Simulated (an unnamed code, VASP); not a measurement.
## One calculation of La, two programs

```
CELL_PARAMETERS angstrom
-2.12383 2.12383 2.12383
2.12383 -2.12383 2.12383
2.12383 2.12383 -2.12383
ATOMIC_POSITIONS crystal
La 0.00000 0.00000 0.00000
```

Alike in both runs: functional PBEsol; k mesh 7 × 7 × 7; occupations fermi-dirac, width 0.05 eV; non-collinear spin, spin-orbit coupling.

|  | VASP | unnamed code |
| --- | --- | --- |
| version | VASP 6.6.1 | unnamed code |
| potentials or method | VASP PAW PBE potentials, release 64 (La), cutoff 520 eV | all-electron LAPW, relativistic spinors |
| task | single point | band structure |

|  | VASP | unnamed code | unnamed code less VASP |
| --- | --- | --- | --- |
| pressure (GPa) | -2.4 | -2.3 | +0.09 |

VASP's potentials were made for PBE, not for PBEsol. The unnamed code ran all-electron here, and VASP with PAW potentials.

Noted on the unnamed code's run: the k mesh is thin for a metal, which can move the energy by tens of meV per atom.

Run times:

- unnamed code: 4.4 s of wall time on 2 threads of an AMD EPYC 9R45 (Zen 5), started by `dft run input.yaml --threads 2 --pin off --max-ram 6144MiB --backend cpu --events-out ev --progress --plain --runs-dir out`.

Each time is that of a single run on a host shared with other jobs, which can slow it. A run may also have computed things that aren't shown. The unnamed code was a development build.
